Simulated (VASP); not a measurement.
Runs of VASP 6.6.1 on Be7Br. The structure is that of space group Fm-3m (No. 225), or close to it. The cells are those of the table. The cell was generated, and may not be a known phase.

| task | cell | k mesh | cutoff (eV) | gap on the mesh (eV) | pressure (GPa) | relaxed volume (Å³/atom) |
| --- | --- | --- | --- | --- | --- | --- |
| single point | a = 4.931 Å, angles 60.0°, 8 atoms | 4 × 4 × 4 | 520 | none | -0.1 | - |
| relaxation of cell and atoms | relaxed from a = 5.263 Å, angles 60.0°, 8 atoms | 4 × 4 × 4 | 600 | none | -0.5 | 10.65 |
| relaxation of cell and atoms | relaxed from a = 4.931 Å, angles 60.0°, 8 atoms | 10 × 10 × 10 | 600 | none | -0.1 | 10.55 |
| single point | a = 4.921 Å, angles 60.0°, 8 atoms | 10 × 10 × 10 | 520 | none | (a) | - |

Alike in all rows: level PBE; potentials or basis VASP PAW PBE potentials, release 64 (Be, Br); no spin polarisation; smearing gaussian 0.1 eV.

Problem. Fill in the values left out.

Solution. (a) 0.0.

Caveats: some runs use coarse meshes; the volume moved by over 15 % at a fixed basis, so the end points are rough (at least some runs).

A k mesh can miss the band edges, and the runs leave out spin-orbit coupling on Br.

A gap of «none» marks levels without a gap at the run's occupations.

Wall-clock times with 8 atoms in the input: PBE single point (2 runs), 33 to 88 s each; PBE cell relaxation (2 runs), 81 to 94 s each. They ran on one MPI rank of Intel Xeon Platinum 8259CL (Skylake/Cascade Lake). Launch command: `mpirun -np 1 vasp_std > vasp.out`. The times give a sense of scale, and aren't a controlled comparison. The hosts were shared, so the times are rough.
